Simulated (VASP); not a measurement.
Set up this calculation in VASP 6.6.1, as the native input.

- Task: single point
- Functional: LDA
- Potentials or basis: VASP PAW LDA potentials, release 64 (Hg)
- Cutoff: 520 eV
- k mesh: 13 × 13 × 13
- Occupations: fermi-dirac, width 0.08 eV
- Spin: no spin polarisation
- Dipole correction: no
- Further INCAR settings: ALGO = Normal; EDIFF = 1e-06; NBANDS = 19

The structure of Hg lies in POSCAR:

```
Hg
1.0
    0.0000000000      2.5964746301      2.5964746301
    2.5964746301      0.0000000000      2.5964746301
    2.5964746301      2.5964746301      0.0000000000
Hg
2
Direct
   -0.1250000000     -0.1250000000     -0.1250000000
    0.1250000000      0.1250000000      0.1250000000
```

These files were run (other wordings do the same):

INCAR

```
ALGO = Normal ; EDIFF = 1E-6
ENCUT = 520 ; GGA = CA
ISIF = 2 ; ISMEAR = -1
LASPH = True ; LCHARG = False
LREAL = False ; LWAVE = False
NBANDS = 19 ; NELM = 100
PREC = Accurate ; SIGMA = 0.08
```

KPOINTS

```
k-points
0
Gamma
  13 13 13
```

Potentials or basis: VASP PAW LDA potentials, release 64 (Hg).

Launch:

```bash
$ cat potpaw_LDA.64/Hg/POTCAR > POTCAR
$ mpirun -np 1 vasp_std > vasp.out
```

Results of the run:

* Pressure: 139.9 GPa
* Band gap on the k mesh: zero (bands 12 and 13 overlap by 10.58 eV)

Caveat: the cell stands under pressure; spin-orbit coupling is left out, which moves the levels of the heavy elements.

It took 76 s on 1 thread of AMD EPYC 7R43 64-Core Processor (Zen 3), on a shared host, peak memory 0.14 GiB.
